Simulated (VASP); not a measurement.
Wanted: the native input for a VASP 6.6.1 run.

- Task: single point
- Functional: LDA
- Potentials or basis: VASP PAW LDA potentials, release 64 (Nb_sv, As)
- Cutoff: 500 eV
- k mesh: 8 × 8 × 8
- Occupations: gaussian, width 0.1 eV
- Spin: no spin polarisation
- Dipole correction: no
- Further INCAR settings: ALGO = Normal; EDIFF = 1e-06; NBANDS = 26

The structure of NbAs lies in POSCAR:

```
NbAs
1.0
   -1.7258500000      1.7258500000      5.8400000000
    1.7258500000     -1.7258500000      5.8400000000
    1.7258500000      1.7258500000     -5.8400000000
Nb As
2 2
Direct
    0.0000000000      0.0000000000      0.0000000000
    0.7500000000      0.2500000000      0.5000000000
    0.4160000000      0.4160000000      0.0000000000
    0.1660000000      0.6660000000      0.5000000000
```

These files were run (other wordings do the same):

INCAR

```
ALGO = Normal
EDIFF = 1E-6
ENCUT = 500
GGA_COMPAT = F
ISIF = 2
ISMEAR = 0
LASPH = T
LCHARG = T
LELF = T
LREAL = F
LVHAR = T
LWAVE = F
NBANDS = 26
NELM = 120
PREC = Accurate
SIGMA = 0.1
```

KPOINTS

```
k-points
0
Gamma
  8 8 8
```

Potentials or basis: VASP PAW LDA potentials, release 64 (Nb_sv, As).

Launch:

```console
$ cat potpaw_LDA.64/Nb_sv/POTCAR potpaw_LDA.64/As/POTCAR > POTCAR
$ mpirun -np 1 vasp_std > vasp.out
```

Results of the run:

```yaml
Pressure: -5.2 GPa
Largest_force: 0.278 eV/Å
Band_gap_on_the_k_mesh: zero (bands 18 and 19 overlap by 0.03 eV)
```

Caveat: the cell stands under tension.

It took 8.4 min on 1 thread of Oxide Virtual Turin-like Processor (shared host), peak memory 0.27 GiB.
